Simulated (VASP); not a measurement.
# CdS in VASP: further runs

Runs on CdS. Level: LDA. Tasks: relaxation of cell and atoms, single point.

Everything below comes from runs of VASP 6.6.1. Logs are shortened: lines on timing, memory, paths and dates and some standing lists are left out, and cuts for length are marked.

## (1) The cell of the first run

The cell holds a slab with vacuum, 2 atoms: a = 4.249 Å, b = 4.249 Å, c = 24.600 Å, α = 90.00°, β = 90.00°, γ = 120.00°.

## (2) Relaxation of cell and atoms, LDA

File INCAR:

```
ALGO = Normal
DIPOL = 0.5 0.5 0.333
EDIFF = 1E-7
EDIFFG = -0.005
ENCUT = 500
GGA_COMPAT = False
IBRION = 2
IDIPOL = 3
ISIF = 3
ISMEAR = -1
LASPH = True
LCHARG = False
LDIPOL = True
LREAL = False
LWAVE = False
NELM = 120
NELMDL = -8
NELMIN = 4
NSW = 80
PREC = Accurate
SIGMA = 0.02
```

File KPOINTS:

```
k-points
0
Gamma
  6 6 1
```

File POSCAR:

```
CdS
1.0
    4.2492731157      0.0000000000      0.0000000000
   -2.1246365579      3.6799784659      0.0000000000
    0.0000000000      0.0000000000     24.6000000000
Cd S
1 1
Direct
    0.3333333333      0.6666666667      0.3332716640
    0.6666666667      0.3333333333      0.3333950027
```

Potentials or basis: VASP PAW LDA potentials, release 64 (Cd, S).

Launch:

```
cat potpaw_LDA.64/Cd/POTCAR potpaw_LDA.64/S/POTCAR > POTCAR
mpirun -np 1 vasp_std > vasp.out
```

OUTCAR:

```text
EDIFF = 1E-7
   EDIFFG = -0.005
   ENCUT = 500
   IBRION = 2
   ISIF = 3
   ISMEAR = -1
   LASPH = True
   LREAL = False
   NELM = 120
   NELMDL = -8
   NELMIN = 4
   NSW = 80
   PREC = Accurate

 ion  position               nearest neighbor table
   1  0.333  0.667  0.333-   2 2.45   2 2.45   2 2.45
   2  0.667  0.333  0.333-   1 2.45   1 2.45   1 2.45

  LATTYP: Found a hexagonal cell.
 ALAT       =     4.2492731157
 C/A-ratio  =     5.7892254346

  Lattice vectors:

 A1 = (   4.2492731157,   0.0000000000,   0.0000000000)
 A2 = (  -2.1246365579,   3.6799784659,   0.0000000000)
 A3 = (   0.0000000000,   0.0000000000,  24.6000000000)

Analysis of symmetry for initial positions (statically):
=====================================================================
 Subroutine PRICEL returns:
 Original cell was already a primitive cell.

 Routine SETGRP: Setting up the symmetry group for a
 hexagonal supercell.

 Subroutine GETGRP returns: Found  6 space group operations
 (whereof  6 operations were pure point group operations)
 out of a pool of 24 trial point group operations.

The static configuration has the point symmetry C_3v.

Analysis of symmetry for dynamics (positions and initial velocities):
=====================================================================
 Subroutine PRICEL returns:
 Original cell was already a primitive cell.

 Routine SETGRP: Setting up the symmetry group for a
 hexagonal supercell.

 Subroutine GETGRP returns: Found  6 space group operations
 (whereof  6 operations were pure point group operations)
 out of a pool of 24 trial point group operations.

The dynamic configuration has the point symmetry C_3v.

 Subroutine INISYM returns: Found  6 space group operations
 (whereof  6 operations are pure point group operations),
 and found     1 'primitive' translations

----------------------------------------------------------------------------------------

                                     Primitive cell

  volume of cell :     384.6759

  direct lattice vectors                    reciprocal lattice vectors
     4.249273116  0.000000000  0.000000000     0.235334367  0.135870360  0.000000000
    -2.124636558  3.679978466  0.000000000     0.000000000  0.271740721  0.000000000
     0.000000000  0.000000000 24.600000000     0.000000000  0.000000000  0.040650407

  length of vectors
     4.249273116  4.249273116 24.600000000     0.271740721  0.271740721  0.040650407

  position of ions in fractional coordinates (direct lattice)
     0.333333333  0.666666667  0.333271664
     0.666666667  0.333333333  0.333395003

  ion indices of the primitive-cell ions
   primitive index   ion index
                 1           1
                 2           2

----------------------------------------------------------------------------------------

 KPOINTS: k-points

Automatic generation of k-mesh.
 Grid dimensions read from file:
 generate k-points for:    6    6    1

 Generating k-lattice:

  Cartesian coordinates                     Fractional coordinates (reciprocal lattice)
     0.039222395  0.022645060  0.000000000     0.166666667  0.000000000  0.000000000
     0.000000000  0.045290120  0.000000000     0.000000000  0.166666667  0.000000000
     0.000000000  0.000000000  0.040650407     0.000000000  0.000000000  1.000000000

  Length of vectors
     0.045290120  0.045290120  0.040650407

  Shift w.r.t. Gamma in fractional coordinates (k-lattice)
     0.000000000  0.000000000  0.000000000

 Subroutine IBZKPT returns following result:
 ===========================================

 Found      7 irreducible k-points:

 Following reciprocal coordinates:
            Coordinates               Weight
  0.000000  0.000000  0.000000      1.000000
  0.166667  0.000000  0.000000      6.000000
  0.333333 -0.000000  0.000000      6.000000
  0.500000 -0.000000  0.000000      3.000000
  0.166667  0.166667  0.000000      6.000000
  0.333333  0.166667  0.000000     12.000000
  0.333333  0.333333  0.000000      2.000000
   k-points           NKPTS =      7   k-points in BZ     NKDIM =      7   number of bands    NBANDS=     13
   number of dos      NEDOS =    301   number of ions     NIONS =      2
   total plane-waves  NPLWV = 184320
   dimension x,y,z NGX =    32 NGY =   32 NGZ =  180
   dimension x,y,z NGXF=    64 NGYF=   64 NGZF=  360
   ions per type =               1   1
   NGX,Y,Z   is equivalent  to a cutoff of  12.52, 12.52, 12.16 a.u.
   NGXF,Y,Z  is equivalent  to a cutoff of  25.04, 25.04, 24.33 a.u.
 SYSTEM =  unknown system
   PREC   = accura    normal or accurate (medium, high low for compatibility)
   ISTART =      0    job   : 0-new  1-cont  2-samecut
   ICHARG =      2    charge: 1-file 2-atom 10-const
   ISPIN  =      1    spin polarized calculation?
   LNONCOLLINEAR =      F non collinear calculations
   LSORBIT =      F    spin-orbit coupling
   LASPH  =      T    aspherical Exc in radial PAW
   ENCUT  =  500.0 eV  36.75 Ry    6.06 a.u.   7.75  7.75 44.85*2*pi/ulx,y,z
   NELM   =    120;   NELMIN=  4; NELMDL= -8     # of ELM steps
   EDIFF  = 0.1E-06   stopping-criterion for ELM
   LREAL  =      F    real-space projection
   EDIFFG = -.5E-02   stopping-criterion for IOM
   NSW    =     80    number of steps for IOM
   IBRION =      2    ionic relax: 0-MD 1-quasi-New 2-CG
   NFREE  =      1    steps in history (QN), initial steepest desc. (CG)
   ISIF   =      3    stress and relaxation
   ISYM   =      2    0-nonsym 1-usesym 2-fastsym
   POTIM  = 0.5000    time-step for ionic-motion
   TEBEG  =    0.0;   TEEND  =   0.0 temperature during run
   PSTRESS=    0.0 pullay stress
   NELECT =      18.0000    total number of electrons
   NUPDOWN=      -1.0000    fix difference up-down
   EMIN   =  10.00;   EMAX   =-10.00  energy-range for DOS
   EFERMI =   0.00;   METHOD = LEGACY
   ISMEAR =    -1;   SIGMA  =   0.02  broadening in eV -4-tet -1-fermi 0-gaus
   EFERMI_NEDOS =   21; number of points for ismear=-14 and -15
   IALGO  =     38    algorithm
   IMIX   =      4    mixing-type and parameters
     AMIX     =   0.40;   BMIX     =  1.00
     AMIX_MAG =   1.60;   BMIX_MAG =  1.00
  volume/ion in A,a.u.               =     192.34      1297.96
  Fermi-wavevector in a.u.,A,eV,Ry     =   0.589930  1.114806  4.735068  0.348018
  Thomas-Fermi vector in A             =   1.637775
   LORBIT       =      0    0 simple, 1 ext, 2 COOP (PROOUT), +10 PAW based schemes
   GGA     = CA    functional components
   LHFCALC =     F    Hartree Fock is set to
   AEXX    =    0.0000 exact exchange contribution
   IVDW    =     0    specifies the selected vdW correction
   LEPSILON=     F    determine dielectric tensor
   LRPA    =     F    only Hartree local field effects (RPA)
 conjugate gradient relaxation of ions
 non-spin polarized calculation
  energy-cutoff  :      500.00
  volume of cell :      384.68
 maximum number of plane-waves:      9827
 NGX is ok and might be reduce to    32
   NGX = 15   NGY = 15   NGZ = 89

--------------------------------------- Ionic step        1  -------------------------------------------

 number of electron      17.9999995 magnetization

 dipolmoment           0.000000      0.000000      0.000710 electrons x Angstroem

 Free energy of the ion-electron system (eV)
  ---------------------------------------------------
  ext. energy  EPLUGINS =         0.00000000
  ---------------------------------------------------
  free energy    TOTEN  =        -6.60101214 eV

  energy without entropy =       -6.60101214  energy(sigma->0) =       -6.60101214

------------------------ aborting loop because EDIFF is reached ----------------------------------------

  FORCE on cell =-STRESS in cart. coord.  units (eV):
  Direction    XX          YY          ZZ          XY          YZ          ZX
  --------------------------------------------------------------------------------------
  -------------------------------------------------------------------------------------
  Total       -1.7081009     -1.7081009     -0.0101163      0.0000000      0.0000000     -0.0000000
  in kB       -7.1142490     -7.1142490     -0.0421344      0.0000000      0.0000000     -0.0000000
  external PRESSURE =      -4.7568775 kB  Pullay stress =       0.0000000 kB

 VOLUME and BASIS-vectors are now :
 -----------------------------------------------------------------------------
  energy-cutoff  :      500.00
  volume of cell :      384.68
      direct lattice vectors                 reciprocal lattice vectors
     4.249273116  0.000000000  0.000000000     0.235334367  0.135870360  0.000000000
    -2.124636558  3.679978466  0.000000000     0.000000000  0.271740721  0.000000000
     0.000000000  0.000000000 24.600000000     0.000000000  0.000000000  0.040650407
[... 145 lines left out ...]
 POSITION                                       TOTAL-FORCE (eV/Angst)
 -----------------------------------------------------------------------------------
     -0.00000      2.39880      8.19588        -0.000000      0.000000      0.000830
      2.07742      1.19940      8.19874         0.000000     -0.000000     -0.000830
 -----------------------------------------------------------------------------------
    total drift:                               -0.000000      0.000000     -0.000031

  FREE ENERGIE OF THE ION-ELECTRON SYSTEM (eV)
  ---------------------------------------------------
  free  energy   TOTEN  =        -6.6408734067 eV

  energy  without entropy=       -6.6408734066  energy(sigma->0) =       -6.64087341

--------------------------------------- Ionic step        6  -------------------------------------------

 number of electron      17.9999997 magnetization

 dipolmoment          -0.000000      0.000000      0.000662 electrons x Angstroem

 Free energy of the ion-electron system (eV)
  ---------------------------------------------------
  ext. energy  EPLUGINS =         0.00000000
  ---------------------------------------------------
  free energy    TOTEN  =        -6.64087611 eV

  energy without entropy =       -6.64087611  energy(sigma->0) =       -6.64087611

 E-fermi :  -4.5734     XC(G=0):  -1.7242

 val. band max:       -5.0155829019   @ k =   0.0000   0.0000   0.0000
 cond. band min:      -3.4144932846   @ k =   0.0000   0.0000   0.0000
 fundamental gap:      1.6010896173
 Fermi energy:        -4.5734477404

 k-point     1 :       0.0000    0.0000    0.0000
  band No.  band energies     occupation
      1     -17.0123      2.00000
      2     -12.9931      2.00000
      3     -12.9931      2.00000
      4     -12.3132      2.00000
      5     -12.3132      2.00000
      6     -12.0452      2.00000
      7      -6.5164      2.00000
      8      -5.0156      2.00000
      9      -5.0156      2.00000
     10      -3.4145      0.00000
     11       0.2015      0.00000
     12       0.4612      0.00000
     13       1.0736      0.00000

 k-point     2 :       0.1667    0.0000    0.0000
  band No.  band energies     occupation
      1     -16.9117      2.00000
      2     -12.9436      2.00000
      3     -12.9090      2.00000
      4     -12.3510      2.00000
      5     -12.3185      2.00000
      6     -12.0209      2.00000
      7      -6.4387      2.00000
      8      -6.2753      2.00000
      9      -5.4518      2.00000
     10      -2.2270      0.00000
     11       0.1813      0.00000
[... 67 lines left out ...]
 k-point     7 :       0.3333    0.3333    0.0000
  band No.  band energies     occupation
      1     -16.5568      2.00000
      2     -12.6319      2.00000
      3     -12.5968      2.00000
      4     -12.4445      2.00000
      5     -12.3663      2.00000
      6     -11.6726      2.00000
      7      -8.7818      2.00000
      8      -7.8220      2.00000
      9      -5.2296      2.00000
     10      -0.4879      0.00000
     11       0.5199      0.00000
     12       2.1802      0.00000
     13       2.7632      0.00000

------------------------ aborting loop because EDIFF is reached ----------------------------------------

 vacuum level on the upper side and lower side of the slab       (xc-potential included)        -0.009        -0.016

  FORCE on cell =-STRESS in cart. coord.  units (eV):
  Direction    XX          YY          ZZ          XY          YZ          ZX
  --------------------------------------------------------------------------------------
  -------------------------------------------------------------------------------------
  Total       -0.0015111     -0.0015111     -0.0078527      0.0000000      0.0000000      0.0000000
  in kB       -0.0065871     -0.0065871     -0.0342313      0.0000000      0.0000000      0.0000000
  external PRESSURE =      -0.0158018 kB  Pullay stress =       0.0000000 kB

 VOLUME and BASIS-vectors are now :
 -----------------------------------------------------------------------------
  energy-cutoff  :      500.00
  volume of cell :      367.54
      direct lattice vectors                 reciprocal lattice vectors
     4.154069035  0.000000000 -0.000000000     0.240727824  0.138984274  0.000000000
    -2.077034517  3.597529313  0.000000000    -0.000000000  0.277968548 -0.000000000
    -0.000000000  0.000000000 24.593798880     0.000000000 -0.000000000  0.040660656

 POSITION                                       TOTAL-FORCE (eV/Angst)
 -----------------------------------------------------------------------------------
     -0.00000      2.39835      8.19649         0.000000     -0.000000      0.000835
      2.07703      1.19918      8.19938        -0.000000      0.000000     -0.000835
 -----------------------------------------------------------------------------------
    total drift:                               -0.000000      0.000000     -0.000032

  FREE ENERGIE OF THE ION-ELECTRON SYSTEM (eV)
  ---------------------------------------------------
  free  energy   TOTEN  =        -6.6408761050 eV

  energy  without entropy=       -6.6408761050  energy(sigma->0) =       -6.64087611

 reached required accuracy - stopping structural energy minimisation

 vacuum level on the upper side and lower side of the slab         0.918         0.910
```

Run time: 2.5 min. Hardware: 1 thread of Intel Xeon 8481C, shared host; peak memory 0.35 GiB.

What came out:

* Free energy: -6.6409 eV
* Relaxed cell: a = 4.154 Å, b = 4.154 Å, c = 24.594 Å, α = 90.00°, β = 90.00°, γ = 120.00°
* Space group after relaxing (to 0.1 Å): P-6m2 (No. 187)
* Energy gained by relaxing: 19.9 meV/atom
* Ionic steps: 6
* Band gap on the k mesh: 1.60 eV

Step by step:
```
step  energy change (eV)  largest force (eV/Å)  pressure (GPa)  volume (Å³)
   1              0.0000                0.0019           -0.48       384.68
   2             -0.0075                0.0003            0.52       353.54
   3             -0.0399                0.0009           -0.01       367.71
   4             -0.0399                0.0008            0.00       367.37
   5             -0.0399                0.0008           -0.01       367.65
   6             -0.0399                0.0008            0.00       367.54
```

Final structure:
```
Cd S
1.0
     4.15407    0.00000    0.00000
    -2.07703    3.59753    0.00000
     0.00000    0.00000   24.59380
Cd S
1 1
Direct
  0.33333 0.66667 0.33327
  0.66667 0.33333 0.33339
```

Caveat: the relaxation moved the vacuum too, so the length across it says nothing of the material.

(Part 1 of 2 ends here.)
